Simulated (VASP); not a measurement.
# AlGaN2 (P-4m2) in VASP: notebook, part 2 of 2

VASP 6.6.1.

## 5. Relaxation of the atoms, LDA (10.21 Å³/atom)

This run uses another cell than the first one, of 10.21 Å³/atom.

The input, INCAR:

```
PREC = Accurate
ENCUT = 520
EDIFF = 1E-6
ISMEAR = 0
SIGMA = 0.05
LREAL = F
LASPH = T
NELM = 100
ALGO = Normal
ISIF = 2
LWAVE = F
LCHARG = F
GGA = CA
IBRION = 2
NSW = 50
EDIFFG = -0.01
```

The input, KPOINTS:

```
Automatic mesh
0
Gamma
  8 8 6
```

The input, POSCAR:

```
AlGaN2
1.0
    3.1677651707      0.0000000000      0.0000000000
    0.0000000000      3.1677651707      0.0000000000
    0.0000000000      0.0000000000      4.0702614678
Al Ga N
1 1 2
Direct
    0.5000000000      0.5000000000      0.5000000000
    0.0000000000      0.0000000000      0.0000000000
    0.5000000000      0.0000000000      0.7400738390
    0.0000000000      0.5000000000      0.2599261610
```

Potentials or basis: VASP PAW LDA potentials, release 64 (Al, Ga_d, N).

Run with:

```bash
$ cat potpaw_LDA.64/Al/POTCAR potpaw_LDA.64/Ga_d/POTCAR potpaw_LDA.64/N/POTCAR > POTCAR
$ mpirun -np 1 vasp_std > vasp.out
```

OUTCAR:

```text
PREC = Accurate
   ENCUT = 520
   EDIFF = 1E-6
   ISMEAR = 0
   LREAL = F
   LASPH = T
   NELM = 100
   ISIF = 2
   GGA = CA
   IBRION = 2
   NSW = 50
   EDIFFG = -0.01

 ion  position               nearest neighbor table
   1  0.500  0.500  0.500-   3 1.86   4 1.86   3 1.86   4 1.86   2 3.03   2 3.03   2 3.03   2 3.03
                             2 3.03   2 3.03   2 3.03   2 3.03
   2  0.000  0.000  0.000-   3 1.90   4 1.90   4 1.90   3 1.90   1 3.03   1 3.03   1 3.03   1 3.03
                             1 3.03   1 3.03   1 3.03   1 3.03
   3  0.500  0.000  0.740-   1 1.86   1 1.86   2 1.90   2 1.90
   4  0.000  0.500  0.260-   1 1.86   1 1.86   2 1.90   2 1.90

  LATTYP: Found a simple tetragonal cell.
 ALAT       =     3.1677651707
 C/A-ratio  =     1.2849000000

  Lattice vectors:

 A1 = (   3.1677651707,   0.0000000000,   0.0000000000)
 A2 = (   0.0000000000,   3.1677651707,   0.0000000000)
 A3 = (   0.0000000000,   0.0000000000,   4.0702614678)

Analysis of symmetry for initial positions (statically):
=====================================================================
 Subroutine PRICEL returns:
 Original cell was already a primitive cell.

 Routine SETGRP: Setting up the symmetry group for a
 simple tetragonal supercell.

 Subroutine GETGRP returns: Found  8 space group operations
 (whereof  8 operations were pure point group operations)
 out of a pool of 16 trial point group operations.

The static configuration has the point symmetry D_2d.

Analysis of symmetry for dynamics (positions and initial velocities):
=====================================================================
 Subroutine PRICEL returns:
 Original cell was already a primitive cell.

 Routine SETGRP: Setting up the symmetry group for a
 simple tetragonal supercell.

 Subroutine GETGRP returns: Found  8 space group operations
 (whereof  8 operations were pure point group operations)
 out of a pool of 16 trial point group operations.
[... 134 lines left out ...]
   LEPSILON=     F    determine dielectric tensor
   LRPA    =     F    only Hartree local field effects (RPA)
 conjugate gradient relaxation of ions
 non-spin polarized calculation
 Gauss-broadening in eV      SIGMA  =   0.05
  energy-cutoff  :      520.00
  volume of cell :       40.84
 maximum number of plane-waves:      1128
 NGX is ok and might be reduce to    24
   NGX = 11   NGY = 11   NGZ = 15

--------------------------------------- Ionic step        1  -------------------------------------------

 number of electron      25.9999996 magnetization

 Free energy of the ion-electron system (eV)
  ---------------------------------------------------
  ext. energy  EPLUGINS =         0.00000000
  ---------------------------------------------------
  free energy    TOTEN  =       -30.18487123 eV

  energy without entropy =      -30.18487123  energy(sigma->0) =      -30.18487123

------------------------ aborting loop because EDIFF is reached ----------------------------------------

  FORCE on cell =-STRESS in cart. coord.  units (eV):
  Direction    XX          YY          ZZ          XY          YZ          ZX
  --------------------------------------------------------------------------------------
  -------------------------------------------------------------------------------------
  Total        1.6314412      1.6314412      3.8262447      0.0000000      0.0000000      0.0000000
  in kB       63.9961339     63.9961339    150.0911379      0.0000000      0.0000000      0.0000000
  external PRESSURE =      92.6944686 kB  Pullay stress =       0.0000000 kB
[... 63 lines left out ...]
--------------------------------------- Ionic step        3  -------------------------------------------

 number of electron      25.9999996 magnetization

 Free energy of the ion-electron system (eV)
  ---------------------------------------------------
  ext. energy  EPLUGINS =         0.00000000
  ---------------------------------------------------
  free energy    TOTEN  =       -30.18672694 eV

  energy without entropy =      -30.18672694  energy(sigma->0) =      -30.18672694

 E-fermi :   6.2498     XC(G=0): -12.0569

 val. band max:        6.0476263512   @ k =   0.0000   0.0000   0.0000
 cond. band min:       9.4051700139   @ k =   0.0000   0.0000   0.0000
 fundamental gap:      3.3575436627
 Fermi energy:         6.2497607537

 k-point     1 :       0.0000    0.0000    0.0000
  band No.  band energies     occupation
      1      -9.7499      2.00000
      2      -8.1027      2.00000
      3      -7.0320      2.00000
      4      -7.0320      2.00000
      5      -6.9814      2.00000
      6      -6.7633      2.00000
[... 457 lines left out ...]
      4      -6.8923      2.00000
      5      -6.8734      2.00000
      6      -6.1751      2.00000
[... 9 lines left out ...]
     16      14.0071      0.00000
     17      14.5475      0.00000

 [... further k-points ...]

------------------------ aborting loop because EDIFF is reached ----------------------------------------

  FORCE on cell =-STRESS in cart. coord.  units (eV):
  Direction    XX          YY          ZZ          XY          YZ          ZX
  --------------------------------------------------------------------------------------
  -------------------------------------------------------------------------------------
  Total        1.6364664      1.6364664      3.7827639      0.0000000     -0.0000000      0.0000000
  in kB       64.1932576     64.1932576    148.3855296      0.0000000     -0.0000000      0.0000000
  external PRESSURE =      92.2573482 kB  Pullay stress =       0.0000000 kB
[... 19 lines left out ...]
  FREE ENERGIE OF THE ION-ELECTRON SYSTEM (eV)
  ---------------------------------------------------
  free  energy   TOTEN  =       -30.1867269366 eV

  energy  without entropy=      -30.1867269366  energy(sigma->0) =      -30.18672694

 reached required accuracy - stopping structural energy minimisation
```

OSZICAR:

```text
N       E                     dE             d eps       ncg     rms          rms(c)
DAV:   1     0.165208987102E+03    0.16521E+03   -0.13598E+04  2121   0.230E+03
DAV:   2    -0.198751864184E+02   -0.18508E+03   -0.18027E+03  2418   0.408E+02
DAV:   3    -0.347920079256E+02   -0.14917E+02   -0.14802E+02  2474   0.111E+02
[... 17 lines left out ...]
   2 F= -.30186613E+02 E0= -.30186613E+02  d E =-.174173E-02
       N       E                     dE             d eps       ncg     rms          rms(c)
DAV:   1    -0.301867252536E+02   -0.11249E-03   -0.36685E-02  2062   0.136E+00    0.261E-02
DAV:   2    -0.301867360721E+02   -0.10818E-04   -0.48608E-04  2995   0.210E-01    0.155E-02
DAV:   3    -0.301867261673E+02    0.99048E-05   -0.37214E-05  2470   0.821E-02    0.405E-03
DAV:   4    -0.301867269366E+02   -0.76926E-06   -0.97925E-06  2587   0.334E-02
   3 F= -.30186727E+02 E0= -.30186727E+02  d E =-.185570E-02
```

Wall time 57 s (1 thread of Oxide Virtual Turin-like, shared host); peak memory 0.13 GiB.

Results:

```
Free energy               : -30.1867 eV
Energy gained by relaxing : 0.5 meV/atom
Ionic steps               : 3
Pressure after relaxing   : 9.2 GPa
Band gap on the k mesh    : 3.36 eV
```

Stress tensor (GPa, compression positive):
```
 6.42  0.00  0.00
 0.00  6.42  0.00
 0.00  0.00 14.84
```

The path:
| step | energy change (eV) | largest force (eV/Å) | pressure (GPa) |
| --- | --- | --- | --- |
| 1 | 0.0000 | 0.2189 | 9.27 |
| 2 | -0.0017 | 0.0548 | 9.21 |
| 3 | -0.0019 | 0.0001 | 9.23 |

Final structure:
```
Al Ga N
1.0
     3.16777    0.00000    0.00000
     0.00000    3.16777    0.00000
     0.00000    0.00000    4.07026
Al Ga N
1 1 2
Direct
  0.50000 0.50000 0.50000
  0.00000 0.00000 0.00000
  0.50000 0.00000 0.73800
  0.00000 0.50000 0.26200
```

Levels at points of the mesh, in eV from the valence-band top:
| k point | band 10 | band 11 | band 12 | band 13 | band 14 | band 15 | band 16 | band 17 |
| --- | --- | --- | --- | --- | --- | --- | --- | --- |
| (0.00, 0.00, 0.00) | -2.93 | -0.04 | -0.04 | 0.00 | 3.36 | 3.40 | 6.85 | 11.73 |
| (0.50, 0.00, 0.00) | -2.72 | -2.53 | -1.34 | -1.12 | 7.08 | 7.40 | 7.65 | 8.37 |
| (0.50, 0.50, 0.00) | -2.10 | -2.10 | -2.08 | -2.06 | 3.56 | 3.56 | 7.25 | 9.29 |
| (0.00, 0.00, 0.50) | -1.93 | -1.93 | -1.30 | -1.30 | 5.72 | 6.06 | 7.99 | 8.91 |
| (0.50, 0.00, 0.50) | -1.30 | -0.89 | -0.62 | -0.17 | 5.52 | 6.74 | 9.53 | 9.80 |
| (0.50, 0.50, 0.50) | -4.31 | -3.50 | -3.50 | -3.45 | 6.97 | 6.97 | 9.53 | 10.65 |

## 6. Overview

| cell | gap on the mesh (eV) | pressure (GPa) |
| --- | --- | --- |
| atoms relaxed from a = 3.008, b = 3.008, c = 5.078 Å, 4 atoms | 1.89 | -14.3 |
| atoms relaxed from a = 3.030, b = 3.030, c = 4.264 Å, 4 atoms | 3.27 | 21.7 |
| atoms relaxed from a = 3.123, b = 3.123, c = 4.013 Å, 4 atoms | 3.43 | 20.5 |
| atoms relaxed from a = 3.168, b = 3.168, c = 4.070 Å, 4 atoms | 3.36 | 9.2 |

Alike in all rows: task relaxation of the atoms; level LDA; potentials or basis VASP PAW LDA potentials, release 64 (Al, Ga_d, N); no spin polarisation; k mesh 8 × 8 × 6; cutoff (eV) 520; smearing gaussian 0.05 eV.

Absolute energies hang on the potentials; compare differences alone.
